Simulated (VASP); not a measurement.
A run of VASP 6.6.1 is set up as follows.

The input INCAR:

```
PREC = Accurate
ENCUT = 600
EDIFF = 1E-8
ISMEAR = -1
SIGMA = 0.15
LREAL = F
LASPH = T
NELM = 100
ALGO = Normal
ISIF = 3
LWAVE = F
LCHARG = T
IBRION = 6
NFREE = 2
POTIM = 0.015
NSW = 1
```

File KPOINTS:

```
Automatic mesh
0
Gamma
  14 14 14
```

POSCAR

```
MgRh
1.0
    2.9168639323      0.0000000000      0.0000000000
    0.0000000000      2.9168639323      0.0000000000
    0.0000000000      0.0000000000      2.9168639323
Mg Rh
1 1
Direct
    0.0000000000      0.0000000000      0.0000000000
    0.5000000000      0.5000000000      0.5000000000
```

Potentials or basis: VASP PAW LDA potentials, release 64 (Mg, Rh_pv).

Launch:

```sh
$ cat potpaw_LDA.64/Mg/POTCAR potpaw_LDA.64/Rh_pv/POTCAR > POTCAR
$ mpirun -np 1 vasp_std > vasp.out
```

(1) What does it give for the elastic constants C11, C12, C44?

(2) Predict the Voigt bulk modulus.

(3) Estimate the highest phonon frequency at Γ.

Results:

(1) 333, 200, 127 GPa.

(2) 244 GPa.

(3) 364 cm⁻¹.

Pressure term: the cell is under a pressure of 24.7 GPa, the mean of the first three numbers on OUTCAR's first "in kB" line. With IBRION = 6, VASP's tables follow a convention in which the nine constants of the upper-left block (C11, C12, …, C33) lack the cell's pressure, while stability, moduli and sound speeds follow from the slopes of stress against strain, which include it. So 24.7 GPa was added to those nine, and the others, such as C44, are unchanged. That makes C11 333 GPa in place of 309, and the Voigt bulk modulus 244 GPa in place of 220.

Caveat: the cell is under stress, which shifts elastic constants.

Timing: the LDA elastic-constant run behind this (2 atoms in its input) took 21 min of wall time on one MPI rank of Intel Xeon 8259CL. The host was shared with other jobs, which can slow a run.
